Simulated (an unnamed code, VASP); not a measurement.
**Be: VASP beside the unnamed code**

Contents of INCAR:

```
PREC = Accurate ; ENCUT = 600
EDIFF = 1E-7 ; ISMEAR = 0
SIGMA = 0.1 ; LREAL = False
LASPH = True ; NELM = 60
ALGO = Normal ; ISIF = 3
LWAVE = False ; LCHARG = False
GGA = PS ; IBRION = 2
NSW = 100 ; EDIFFG = -0.015
```

The input KPOINTS:

```
Automatic mesh
0
Gamma
  10 6 4
```

File POSCAR:

```
Be
1.0
    0.0433952439      0.0061401170     -2.1861745692
    1.8537541175     -3.0684801306     -0.0267201159
   -5.2982179014     -2.9166113459      0.1148570661
Be
6
Direct
   -0.0295836206      0.4960620118      0.5409491485
    0.0065600892      0.9874975431      1.0092580560
    0.4464630486      0.5137170589      0.8107302290
    0.5193770073     -0.0242261011      0.3119804811
    0.5635103300     -0.0076262767      0.6460242419
    0.4936731456      0.5345757640      0.1810578434
```

Input for the unnamed code:

```yaml
crystal:
  lattice:
    - [0.0433952439, 0.006140117, -2.1861745692]
    - [1.8537541175, -3.0684801306, -0.0267201159]
    - [-5.2982179014, -2.9166113459, 0.1148570661]
  atoms:
    - { symbol: Be, position: [-0.0295836206, 0.4960620118, 0.5409491485] }
    - { symbol: Be, position: [0.0065600892, 0.9874975431, 1.009258056] }
    - { symbol: Be, position: [0.4464630486, 0.5137170589, 0.810730229] }
    - { symbol: Be, position: [0.5193770073, -0.0242261011, 0.3119804811] }
    - { symbol: Be, position: [0.56351033, -0.0076262767, 0.6460242419] }
    - { symbol: Be, position: [0.4936731456, 0.534575764, 0.1810578434] }
basis:
  ecutwfc: 420
kpoints:
  mp_grid: { grid: [10, 6, 4] }
hamiltonian:
  xc: pbesol
scf:
  occupations: { method: gaussian, width: 0.1 }
output:
  forces: true
  stress: true
  eigenvalues: true
relax:
  adjacent_minimum: "off"
  f_tol: 0.015
  max_steps: 120
  cell: { stress_tol: 0.15 }
```

Change from the starting cell: omega type (P6/mmm, No. 191); cell x2, atoms moved at random (sigma 0.1 Å) and cell strained at random (1.5 %), then relaxed without symmetry.

Alike in both runs: task relaxation of cell and atoms; functional PBEsol; k mesh 10 × 6 × 4; occupations gaussian, width 0.1 eV; no spin polarisation.

|  | VASP | unnamed code |
| --- | --- | --- |
| version | VASP 6.6.1 | unnamed code |
| potentials or method | VASP PAW PBE potentials, release 64 (Be) | scalar-relativistic, plane waves, PAW |
| plane-wave cutoff (eV) | 600 | 420 |
| valence electrons in the cell | 12 | 12 |

```tsv
	VASP	unnamed code	unnamed code less VASP
gap on the k mesh at the Fermi level, each at its own relaxed structure (eV)	none	none	-
relaxed volume (Å³/atom)	7.87	7.84	-0.025
relaxed length of the cell vector where the two differ most in proportion (Å)	5.957	5.949	-0.0073
```

VASP's potentials were made for PBE, not for PBEsol. A gap of «none» marks a metal or a gap that the smearing closes.
